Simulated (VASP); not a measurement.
# WSeS in VASP: single point with PBEsol+D3(BJ)

Aim: the single point of WSeS with PBEsol+D3(BJ).

Program: VASP 6.6.1. These are calculated values, not measurements. Logs are shortened: lines on timing, memory, paths and dates and some standing lists are left out, and cuts for length are marked.

**1. The cell of the first run**

The cell holds a slab with vacuum, 3 atoms: a = 3.149 Å, b = 3.149 Å, c = 24.520 Å, α = 90.00°, β = 90.00°, γ = 120.00°.

**2. Single point, PBEsol+D3(BJ)**

Contents of INCAR:

```
SYSTEM = WSeS
ALGO     = Normal         ! electronic algorithm
DIPOL    = 0.5 0.5 0.618
EDIFF    = 1E-6           ! SCF threshold, eV
ENCUT    = 400            ! plane-wave cutoff, eV
GGA      = PS             ! functional
GGA_COMPAT= .False.      
IDIPOL   = 3            
ISIF     = 2              ! what is computed and relaxed
ISMEAR   = 0              ! smearing method
IVDW     = 12             ! dispersion correction
LASPH    = .True.         ! aspherical terms in the spheres
LCHARG   = .True.         ! write CHGCAR
LDIPOL   = .True.       
LELF     = .True.         ! ELF
LREAL    = .False.        ! projectors in reciprocal space
LVACPOTAV= .True.       
LVHAR    = .True.       
LWAVE    = .False.        ! write WAVECAR
NBANDS   = 20             ! bands
NELM     = 120            ! most SCF steps
NELMDL   = -8           
PREC     = Accurate       ! precision mode
SIGMA    = 0.04           ! smearing width, eV
```

Contents of KPOINTS:

```
k-points
0
Gamma
  12 12 1
  0 0 0
```

Contents of POSCAR:

```
WSeS
1.0
    3.1489956712      0.0000000000      0.0000000000
   -1.5744978356      2.7271102477      0.0000000000
    0.0000000000      0.0000000000     24.5200000000
S W Se
1 1 1
Direct
    0.3333333333      0.6666666667      0.5523382479
    0.0000000000      0.0000000000      0.6154546417
    0.3333333333      0.6666666667      0.6858158520
```

Potentials or basis: VASP PAW PBE potentials, release 64 (S, W_sv, Se).

The run is started by

```console
> cat potpaw_PBE.64/S/POTCAR potpaw_PBE.64/W_sv/POTCAR potpaw_PBE.64/Se/POTCAR > POTCAR
> mpirun -np 1 vasp_std > vasp.out
```

OUTCAR:

```text
SYSTEM = WSeS
   EDIFF = 1E-6
   ENCUT = 400
   GGA = PS
   ISIF = 2
   ISMEAR = 0
   IVDW = 12
   LASPH = .True.
   LREAL = .False.
   NELM = 120
   NELMDL = -8
   PREC = Accurate
 IVDW          = 12

 ion  position               nearest neighbor table
   1  0.333  0.667  0.552-   2 2.39   2 2.39   2 2.39
   2  0.000  0.000  0.615-   1 2.39   1 2.39   1 2.39   3 2.51   3 2.51   3 2.51
   3  0.333  0.667  0.686-   2 2.51   2 2.51   2 2.51

  LATTYP: Found a hexagonal cell.
 ALAT       =     3.1489956712
 C/A-ratio  =     7.7866096242

  Lattice vectors:

 A1 = (   3.1489956712,   0.0000000000,   0.0000000000)
 A2 = (  -1.5744978356,   2.7271102477,   0.0000000000)
 A3 = (   0.0000000000,   0.0000000000,  24.5200000000)

Analysis of symmetry for initial positions (statically):
=====================================================================
 Subroutine PRICEL returns:
 Original cell was already a primitive cell.

 Routine SETGRP: Setting up the symmetry group for a
 hexagonal supercell.

 Subroutine GETGRP returns: Found  6 space group operations
 (whereof  6 operations were pure point group operations)
 out of a pool of 24 trial point group operations.

The static configuration has the point symmetry C_3v.

Analysis of symmetry for dynamics (positions and initial velocities):
=====================================================================
 Subroutine PRICEL returns:
 Original cell was already a primitive cell.

 Routine SETGRP: Setting up the symmetry group for a
 hexagonal supercell.

 Subroutine GETGRP returns: Found  6 space group operations
 (whereof  6 operations were pure point group operations)
 out of a pool of 24 trial point group operations.

The dynamic configuration has the point symmetry C_3v.

 Subroutine INISYM returns: Found  6 space group operations
 (whereof  6 operations are pure point group operations),
 and found     1 'primitive' translations

----------------------------------------------------------------------------------------

                                     Primitive cell

  volume of cell :     210.5694

  direct lattice vectors                    reciprocal lattice vectors
     3.148995671  0.000000000  0.000000000     0.317561567  0.183344256  0.000000000
    -1.574497836  2.727110248  0.000000000     0.000000000  0.366688512  0.000000000
     0.000000000  0.000000000 24.520000000     0.000000000  0.000000000  0.040783034

  length of vectors
     3.148995671  3.148995671 24.520000000     0.366688512  0.366688512  0.040783034
[... 81 lines left out ...]
   IBRION =     -1    ionic relax: 0-MD 1-quasi-New 2-CG
   NFREE  =      0    steps in history (QN), initial steepest desc. (CG)
   ISIF   =      2    stress and relaxation
   ISYM   =      2    0-nonsym 1-usesym 2-fastsym
   POTIM  = 0.5000    time-step for ionic-motion
   TEBEG  =    0.0;   TEEND  =   0.0 temperature during run
   PSTRESS=    0.0 pullay stress
   NELECT =      26.0000    total number of electrons
   NUPDOWN=      -1.0000    fix difference up-down
   EMIN   =  10.00;   EMAX   =-10.00  energy-range for DOS
   EFERMI =   0.00;   METHOD = LEGACY
   ISMEAR =     0;   SIGMA  =   0.04  broadening in eV -4-tet -1-fermi 0-gaus
   EFERMI_NEDOS =   21; number of points for ismear=-14 and -15
   IALGO  =     38    algorithm
   IMIX   =      4    mixing-type and parameters
     AMIX     =   0.40;   BMIX     =  1.00
     AMIX_MAG =   1.60;   BMIX_MAG =  1.00
  volume/ion in A,a.u.               =      70.19       473.66
  Fermi-wavevector in a.u.,A,eV,Ry     =   0.815206  1.540517  9.041906  0.664561
  Thomas-Fermi vector in A             =   1.925252
   LORBIT       =      0    0 simple, 1 ext, 2 COOP (PROOUT), +10 PAW based schemes
   GGA     = PS    functional components
   LHFCALC =     F    Hartree Fock is set to
   AEXX    =    0.0000 exact exchange contribution
   IVDW    =    12    specifies the selected vdW correction
   LEPSILON=     F    determine dielectric tensor
   LRPA    =     F    only Hartree local field effects (RPA)
 non-spin polarized calculation
 Gauss-broadening in eV      SIGMA  =   0.04
  energy-cutoff  :      400.00
  volume of cell :      210.57
 maximum number of plane-waves:      3854
 NGX is ok and might be reduce to    24
   NGX = 11   NGY = 11   NGZ = 79

 dipolmoment           0.000000      0.000000      0.000017 electrons x Angstroem

 number of electron      25.9999998 magnetization

 dipolmoment           0.000000      0.000000     -0.033024 electrons x Angstroem

 Free energy of the ion-electron system (eV)
  ---------------------------------------------------
  ext. energy  EPLUGINS =         0.00000000
  ---------------------------------------------------
  free energy    TOTEN  =       -24.17768750 eV

  energy without entropy =      -24.17768750  energy(sigma->0) =      -24.17768750

 E-fermi :  -1.9178     XC(G=0):  -3.3144

 val. band max:       -2.2508287045   @ k =   0.3333   0.3333   0.0000
 cond. band min:      -0.5033943595   @ k =   0.1667   0.1667   0.0000
 fundamental gap:      1.7474343449
 Fermi energy:        -1.9178311073

 k-point     1 :       0.0000    0.0000    0.0000
  band No.  band energies     occupation
      1     -76.0624      2.00000
      2     -40.3853      2.00000
      3     -40.1424      2.00000
      4     -40.1424      2.00000
      5     -17.3717      2.00000
      6     -15.7946      2.00000
[... 426 lines left out ...]
     19       4.8400      0.00000
     20       6.9430      0.00000

------------------------ aborting loop because EDIFF is reached ----------------------------------------

 Edisp (eV)   -0.83355

 E8    (eV) :    -0.5722

  FORCE on cell =-STRESS in cart. coord.  units (eV):
  Direction    XX          YY          ZZ          XY          YZ          ZX
  --------------------------------------------------------------------------------------
  -------------------------------------------------------------------------------------
  Total       1.14021     1.14021     0.28868     0.00000     0.00000     0.00000
  in kB       8.67563     8.67563     2.19647     0.00000     0.00000     0.00000
  external pressure =        6.52 kB  Pullay stress =        0.00 kB

 VOLUME and BASIS-vectors are now :
 -----------------------------------------------------------------------------
  energy-cutoff  :      400.00
  volume of cell :      210.57
      direct lattice vectors                 reciprocal lattice vectors
     3.148995671  0.000000000  0.000000000     0.317561567  0.183344256  0.000000000
    -1.574497836  2.727110248  0.000000000     0.000000000  0.366688512  0.000000000
     0.000000000  0.000000000 24.520000000     0.000000000  0.000000000  0.040783034

 POSITION                                       TOTAL-FORCE (eV/Angst)
 -----------------------------------------------------------------------------------
     -0.00000      1.81807     13.54333        -0.000000     -0.000000     -0.114818
      0.00000      0.00000     15.09095        -0.000000      0.000000      0.033324
     -0.00000      1.81807     16.81620         0.000000     -0.000000      0.081493
 -----------------------------------------------------------------------------------
    total drift:                                0.000000     -0.000000      0.000133

  FREE ENERGIE OF THE ION-ELECTRON SYSTEM (eV)
  ---------------------------------------------------
  free  energy   TOTEN  =       -25.0112360648 eV

  energy  without entropy=      -25.0112360648  energy(sigma->0) =      -25.01123606

 vacuum level on the upper side and lower side of the slab         2.789         3.485
```

stdout:

```text
POSCAR found type information on POSCAR S W Se
 POSCAR found :  3 types and       3 ions
 scaLAPACK will be used
 -----------------------------------------------------------------------------
|                                                                             |
[... 23 lines left out ...]
|     field-free region was found. Please increase the size of  your cell     |
|     in the dimension of the dipole correction to obtain accurate            |
|     workfunction values.                                                    |
|                                                                             |
 -----------------------------------------------------------------------------
```

It took 1.8 min on 1 thread of AMD EPYC 7R43 (Zen 3), shared host; peak memory 0.29 GiB.

Results:

| Property | Result |
| --- | --- |
| Free energy | -25.0112 eV |
| Largest force | 0.115 eV/Å |
| Band gap on the k mesh | 1.75 eV (least direct gap 2.09 eV) |
| Dispersion energy per atom | -0.278 eV |

Forces on the atoms (eV/Å):
```
S    0.000  0.000 -0.115
W    0.000  0.000  0.033
Se   0.000  0.000  0.081
```

Caveat: the PAW data sets were made with another functional, which shifts forces and pressure a little; spin-orbit coupling is left out, which moves the levels of the heavy elements.
